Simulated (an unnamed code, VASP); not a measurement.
Ca7MoO8: VASP beside the unnamed code

The input INCAR:

```
ALGO = Normal ; EDIFF = 1E-7
ENCUT = 520 ; GGA = PS
ISIF = 2 ; ISMEAR = 0
ISPIN = 2 ; LASPH = True
LCHARG = False ; LDAU = True
LDAUJ = 0 0 0 ; LDAUL = 2 -1 -1
LDAUPRINT = 1 ; LDAUTYPE = 2
LDAUU = 2 0 0 ; LMAXMIX = 4
LORBIT = 11 ; LREAL = Auto
LWAVE = False ; MAGMOM = 4 0 0 0 0 0 0 0 0 0 0 0 0 0 0 0
NBANDS = 84 ; NELM = 150
PREC = Accurate ; SIGMA = 0.05
```

Contents of KPOINTS:

```
k-points
0
Gamma
  3 3 3
```

Contents of POSCAR:

```
Ca7MoO8
1.0
    0.0000000000      4.8150000000      4.8150000000
    4.8150000000      0.0000000000      4.8150000000
    4.8150000000      4.8150000000      0.0000000000
Mo Ca O
1 7 8
Direct
    0.0000000000      0.0000000000      1.0000000000
    0.0000000000      0.0000000000      0.5000000000
    0.0000000000      0.5000000000      0.0000000000
    0.0000000000      0.5000000000      0.5000000000
    0.5000000000      0.0000000000      0.0000000000
    0.5000000000      0.0000000000      0.5000000000
    0.5000000000      0.5000000000      0.0000000000
    0.5000000000      0.5000000000      0.5000000000
    0.2500000000      0.2500000000      0.2500000000
    0.2420323557      0.2420323557      0.7579676443
    0.2420323557      0.7579676443      0.2420323557
    0.2420323557      0.7579676443      0.7579676443
    0.7579676443      0.2420323557      0.2420323557
    0.7579676443      0.2420323557      0.7579676443
    0.7579676443      0.7579676443      0.2420323557
    0.7500000000      0.7500000000      0.7500000000
```

Input for the unnamed code:

```yaml
crystal:
  lattice:
    - [0.0, 4.815, 4.815]
    - [4.815, 0.0, 4.815]
    - [4.815, 4.815, 0.0]
  atoms:
    - { symbol: Mo, position: [0.0, 0.0, 1.0], spin: 4.0 }
    - { symbol: Ca, position: [0.0, 0.0, 0.5] }
    - { symbol: Ca, position: [0.0, 0.5, 0.0] }
    - { symbol: Ca, position: [0.0, 0.5, 0.5] }
    - { symbol: Ca, position: [0.5, 0.0, 0.0] }
    - { symbol: Ca, position: [0.5, 0.0, 0.5] }
    - { symbol: Ca, position: [0.5, 0.5, 0.0] }
    - { symbol: Ca, position: [0.5, 0.5, 0.5] }
    - { symbol: O, position: [0.25, 0.25, 0.25] }
    - { symbol: O, position: [0.2420323557, 0.2420323557, 0.7579676443] }
    - { symbol: O, position: [0.2420323557, 0.7579676443, 0.2420323557] }
    - { symbol: O, position: [0.2420323557, 0.7579676443, 0.7579676443] }
    - { symbol: O, position: [0.7579676443, 0.2420323557, 0.2420323557] }
    - { symbol: O, position: [0.7579676443, 0.2420323557, 0.7579676443] }
    - { symbol: O, position: [0.7579676443, 0.7579676443, 0.2420323557] }
    - { symbol: O, position: [0.75, 0.75, 0.75] }
basis:
  ecutwfc: 420
  ecutrho_ratio: 4
kpoints:
  mp_grid: { grid: [3, 3, 3] }
hamiltonian:
  xc: pbesol
  hubbard: { sites: [{ site: 0, l: d, u_eff: 2.0 }] }
scf:
  occupations: { method: gaussian, width: 0.05 }
  lower_state_search: "off"
  max_iter: 150
output:
  forces: true
  stress: true
  eigenvalues: true
  populations: true
  hubbard: { sites: [{ site: 0, l: d }] }
magnetization:
  spin_polarized: true
```

Alike in both runs: task single point; functional PBEsol; k mesh 3 × 3 × 3; occupations gaussian, width 0.05 eV; collinear spin; Hubbard terms Mo d U = 2.0 eV.

|  | VASP | unnamed code |
| --- | --- | --- |
| version | VASP 6.6.1 | unnamed code |
| potentials or method | VASP PAW PBE potentials, release 64 (Mo_sv, Ca_sv, O) | scalar-relativistic, plane waves, PAW |
| plane-wave cutoff (eV) | 520 | 420 |
| valence electrons in the cell | 132 | 132 |

The unnamed code gave:

| Item | Value |
| --- | --- |
| gap on the k mesh at the Fermi level (eV) | none |
| pressure (GPa) | -8.5 |
| rms of the force components (eV/Å) | 0.006 |
| net moment per atom (μB) | 0.12 |
| size of the moment on the site where the two differ most (μB) | 1.41 |

**Question.** Which values does VASP return?

**Answer.** gap on the k mesh at the Fermi level (eV): none; pressure (GPa): -7.9; rms of the force components (eV/Å): 0.005; net moment per atom (μB): 0.12; size of the moment on the site where the two differ most (μB): 1.92.

VASP's potentials were made for PBE, not for PBEsol. Site moments also hang on the region over which each program counts them. The programs project onto different local orbitals, so the same U acts differently, and such runs can settle in different states. Atom by atom the forces differ by 0.011 eV/Å (rms over components). A gap of «none» marks a metal or a gap that the smearing closes. The unnamed code's warnings: filled band counts differ across k points.

The k mesh is coarse, so the values compare programs but aren't converged.

How long it took:

- unnamed code: 5.9 s of wall time on 4 threads of an Intel Xeon Platinum 8259CL (Skylake/Cascade Lake), started by `dft run input.yaml --threads 4 --pin off --max-ram 8192MiB --backend cpu --events-out ev --progress --plain --runs-dir out`.

Each time is that of a single run on a shared host, so it is rough. A time includes anything else that the run computed. The unnamed code was a development build.
